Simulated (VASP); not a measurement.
**AlAs4: single point with PBE**

The system is AlAs4.

```
Al As
1.0
     3.88807    0.00000    0.00000
    -1.94404    3.36717    0.00000
     0.00000    0.00000   18.18193
Al As
2 8
Direct
  0.33333 0.66667 0.04862
  0.66667 0.33333 0.95138
  0.66667 0.33333 0.09966
  0.33333 0.66667 0.90034
  0.00000 0.00000 0.25153
  0.33333 0.66667 0.32192
  0.66667 0.33333 0.46457
  0.33333 0.66667 0.53543
  0.00000 0.00000 0.74847
  0.66667 0.33333 0.67808
```

```yaml
Program: VASP 6.6.1
Task: single point
Functional: PBE
Potentials_or_basis: VASP PAW PBE potentials, release 64 (Al, As)
Cutoff: 500 eV
k_mesh: 6 × 6 × 1
Occupations: gaussian, width 0.1 eV
Spin: no spin polarisation
```

```json
{
 "Pressure": "0.2 GPa",
 "Largest force": "0.135 eV/Å",
 "Band gap on the k mesh": "0.25 eV (least direct gap 0.63 eV)"
}
```

Forces on the atoms (eV/Å):
```
Al   0.000  0.000 -0.023
Al   0.000  0.000  0.023
As   0.000  0.000 -0.012
As   0.000  0.000  0.012
As   0.000  0.000 -0.100
As   0.000  0.000  0.135
As   0.000  0.000 -0.051
As   0.000  0.000  0.051
As   0.000  0.000  0.100
As   0.000  0.000 -0.135
```

Stress tensor (GPa, compression positive):
```
-0.21  0.00  0.00
 0.00 -0.21  0.00
 0.00  0.00  1.07
```

Levels at points of the mesh, in eV from the valence-band top:
```
           k point  band 21  band 22  band 23  band 24  band 25  band 26
(0.00, 0.00, 0.00)    -0.78    -0.78    -0.23     0.69     1.13     1.47
(0.50, 0.00, 0.00)    -1.85    -1.72    -1.27     0.41     0.45     0.59
```

It took 2.4 min on 1 thread of Intel Xeon 8481C (shared host), peak memory 0.32 GiB.

A k mesh can miss the band edges.
